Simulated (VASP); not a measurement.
Write the native input for VASP 6.6.1 that does the following.

```
Task                   : relaxation of cell and atoms
Functional             : PBE
Potentials or basis    : VASP PAW PBE potentials, release 64 (Tm_3, I), 4f in core
Cutoff                 : 500 eV
k mesh                 : 6 × 6 × 6
Occupations            : gaussian, width 0.1 eV
Spin                   : no spin polarisation
Dipole correction      : no
Further INCAR settings : ALGO = Normal; EDIFF = 1e-07; IBRION = 2; EDIFFG = -0.01; NSW = 100; ISIF = 3
```

The structure of Tm2I3 lies in POSCAR:

```
Tm2I3
1.0
    5.9145395769      0.0000000000      0.0000000000
    0.0000000000      5.9145395769      0.0000000000
    0.0000000000      0.0000000000      5.9145395769
Tm I
2 3
Direct
    0.5000000000      0.5000000000      0.5000000000
    0.0000000000      0.0000000000      0.0000000000
    0.5000000000      0.0000000000      0.0000000000
    0.0000000000      0.5000000000      0.0000000000
    0.0000000000      0.0000000000      0.5000000000
```

The cell was generated, and may not be a known phase.

One way to write it, as run:

INCAR

```
ALGO     = Normal         # electronic algorithm
EDIFF    = 1E-7           # SCF threshold, eV
EDIFFG   = -0.01          # ionic threshold
ENCUT    = 500            # plane-wave cutoff, eV
GGA      = PE             # functional
GGA_COMPAT= F            
IBRION   = 2              # ionic algorithm
ISIF     = 3              # what is computed and relaxed
ISMEAR   = 0              # smearing method
LASPH    = T              # aspherical terms in the spheres
LCHARG   = F              # write CHGCAR
LMAXMIX  = 6              # l up to which the mixer works
LREAL    = F              # projectors in reciprocal space
LWAVE    = F              # write WAVECAR
NELM     = 200            # most SCF steps
NELMIN   = 4            
NSW      = 100            # ionic steps
PREC     = Accurate       # precision mode
SIGMA    = 0.1            # smearing width, eV
```

KPOINTS

```
k-points
0
Gamma
  6 6 6
```

Potentials or basis: VASP PAW PBE potentials, release 64 (Tm_3, I), 4f in core.

Command:

```console
$ cat potpaw_PBE.64/Tm_3/POTCAR potpaw_PBE.64/I/POTCAR > POTCAR
$ mpirun -np 1 vasp_std > vasp.out
```

Results of the run:

| Quantity | Value |
| --- | --- |
| Relaxed volume | 41.57 Å³/atom |
| Relaxed cell | a = 5.924 Å, b = 5.924 Å, c = 5.924 Å, α = 90.00°, β = 90.00°, γ = 90.00° |
| Space group after relaxing (to 0.1 Å) | Pm-3m (No. 221) |
| Energy gained by relaxing | 0.1 meV/atom |
| Ionic steps | 2 |
| Pressure after relaxing | 0.0 GPa |

Caveat: the highest band is partly filled, so the run has too few bands; the run has no spin polarisation.

Run time: 3.7 min on 1 thread of Intel(R) Xeon(R) 6975P-C (Granite Rapids), with other jobs on the host, peak memory 0.38 GiB.
